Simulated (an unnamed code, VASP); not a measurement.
# InPd: VASP beside the unnamed code

The input INCAR:

```
PREC     = Accurate       # precision mode
ENCUT    = 520            # plane-wave cutoff, eV
EDIFF    = 1E-6           # SCF threshold, eV
ISMEAR   = 0              # smearing method
SIGMA    = 0.15           # smearing width, eV
LREAL    = F              # projectors in reciprocal space
LASPH    = T              # aspherical terms in the spheres
NELM     = 80             # most SCF steps
ALGO     = Fast           # electronic algorithm
ISIF     = 2              # what is computed and relaxed
LWAVE    = F              # write WAVECAR
LCHARG   = F              # write CHGCAR
GGA      = PE             # functional
NBANDS   = 18             # bands
```

Contents of KPOINTS:

```
regular mesh
0
Gamma
  14 14 14
```

POSCAR

```
InPd
1.0
    3.1895793701      0.0000000000      0.0000000000
    0.0000000000      3.1895793701      0.0000000000
    0.0000000000      0.0000000000      3.5366320477
In Pd
1 1
Direct
   -0.0269202079      0.0000000000      0.0000000000
    0.5290445821      0.5000000000      0.5000000000
```

Input for the unnamed code:

```yaml
crystal:
  lattice:
    - [3.1895793701, 0.0, 0.0]
    - [0.0, 3.1895793701, 0.0]
    - [0.0, 0.0, 3.5366320477]
  atoms:
    - { symbol: In, position: [-0.0269202079, 0.0, 0.0] }
    - { symbol: Pd, position: [0.5290445821, 0.5, 0.5] }
basis:
  ecutwfc: 420
kpoints:
  mp_grid: { grid: [14, 14, 14] }
hamiltonian:
  xc: pbe
scf:
  occupations: { method: gaussian, width: 0.15 }
output:
  forces: true
  stress: true
  eigenvalues: true
  write_density: true
  write_potential: true
  elf: true
  volumetric_format: npy
```

Change from the starting cell: mode 4 frozen in at -0.096 Å, strain +e along z and -e/2 along x and y +0.0700.

Alike in both runs: task single point; functional PBE; k mesh 14 × 14 × 14; occupations gaussian, width 0.15 eV; no spin polarisation.

```csv
,VASP,unnamed code
version,VASP 6.6.1,unnamed code
potentials or method,"VASP PAW PBE potentials, release 64 (In_d, Pd)","scalar-relativistic, plane waves, PAW"
plane-wave cutoff (eV),520,420
valence electrons in the cell,23,31
```

```tsv
	VASP	unnamed code	unnamed code less VASP
gap on the k mesh at the Fermi level (eV)	none	none	-
pressure (GPa)	1.7	1.7	0.00
traceless stress, the component that is largest in VASP (GPa)	-1.15	-1.16	-0.010
rms of the force components (eV/Å)	0.332	0.327	-0.0052
```

Atom by atom the forces differ by 0.005 eV/Å (rms over components). A gap of «none» marks a metal or a gap that the smearing closes. VASP's potentials hold 23 valence electrons a cell and the unnamed code's 31, so a difference there can come from the potentials and not from the codes.

Time and hardware:

|  | VASP | unnamed code |
| --- | --- | --- |
| wall time | not given | 21 s |
| run on | 1 core | 1 thread |
| processor | Intel Xeon Platinum 8259CL (Skylake/Cascade Lake) | Intel Xeon 6975P-C (Granite Rapids) |
| launch command | `mpirun -np 1 vasp_std > vasp.out` | `dft run input.yaml --threads 1 --pin off --max-ram 2048MiB --backend cpu --events-out ev --progress --plain --runs-dir out` |

Each time is that of a single run on a host shared with other jobs, which can slow it. A time includes anything else that the run computed. The unnamed code was a development build. These times show the scale of the cost.
